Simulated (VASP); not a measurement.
## GaN: single point with r2SCAN

GaN:

```
Ga N
1.0
     2.25350   -2.25350    0.00000
     2.25350    0.00000   -2.25350
    10.89207    8.07497    8.07497
Ga N
6 6
Direct
  0.64064 0.64064 0.06247
  0.62672 0.62672 0.89580
  0.23785 0.23785 0.22913
  0.43229 0.43229 0.56247
  0.83507 0.83507 0.39580
  0.02950 0.02950 0.72913
  0.48437 0.48437 0.43747
  0.88716 0.88716 0.27080
  0.08159 0.08159 0.60413
  0.27602 0.27602 0.93747
  0.67881 0.67881 0.77080
  0.28994 0.28994 0.10413
```

```
Program             : VASP 6.6.1
Task                : single point
Functional          : r2SCAN
Potentials or basis : VASP PAW PBE potentials, release 64 (Ga_d, N)
Cutoff              : 520 eV
k mesh              : 10 × 10 × 2
Occupations         : gaussian, width 0.05 eV
Spin                : no spin polarisation
```

```yaml
Pressure: -0.3 GPa
Largest_force: 0.951 eV/Å
Band_gap_on_the_k_mesh: 1.27 eV
```

Forces in eV/Å, atoms in the order of the input:
```
Ga   0.355 -0.111 -0.111
Ga  -0.803 -0.361 -0.361
Ga   0.249  0.145  0.145
Ga   0.089  0.085  0.085
Ga   0.084  0.081  0.081
Ga   0.107  0.099  0.099
N   -0.084 -0.087 -0.087
N   -0.043 -0.067 -0.067
N   -0.091 -0.089 -0.089
N   -0.542  0.223  0.223
N   -0.143 -0.129 -0.129
N    0.823  0.211  0.211
```

Stress tensor (GPa, compression positive):
```
 3.86  2.92  2.92
 2.92 -2.37  2.15
 2.92  2.15 -2.37
```

Levels at points of the mesh, in eV from the valence-band top:
```
           k point  band 51  band 52  band 53  band 54  band 55  band 56  band 57  band 58
(0.00, 0.00, 0.00)    -0.47    -0.21    -0.20     0.00     1.27     2.89     3.38     4.45
(0.50, 0.00, 0.00)    -2.00    -1.64    -1.31    -0.60     2.57     3.73     4.37     5.02
(0.50, 0.50, 0.00)    -1.78    -1.72    -1.27    -0.70     2.55     3.63     4.19     5.25
(0.00, 0.00, 0.50)    -0.53    -0.46    -0.20    -0.14     1.66     2.46     3.83     4.09
(0.50, 0.00, 0.50)    -1.77    -1.66    -1.28    -0.66     2.60     3.61     4.41     5.10
(0.50, 0.50, 0.50)    -2.12    -1.60    -1.31    -0.57     2.48     3.62     4.50     4.84
```

It took 57 min on 1 thread of Intel Xeon 8259CL, on a shared host, peak memory 0.53 GiB.

Caveat: the PAW data sets were made with another functional, which shifts forces and pressure a little. A k mesh can miss the band edges.
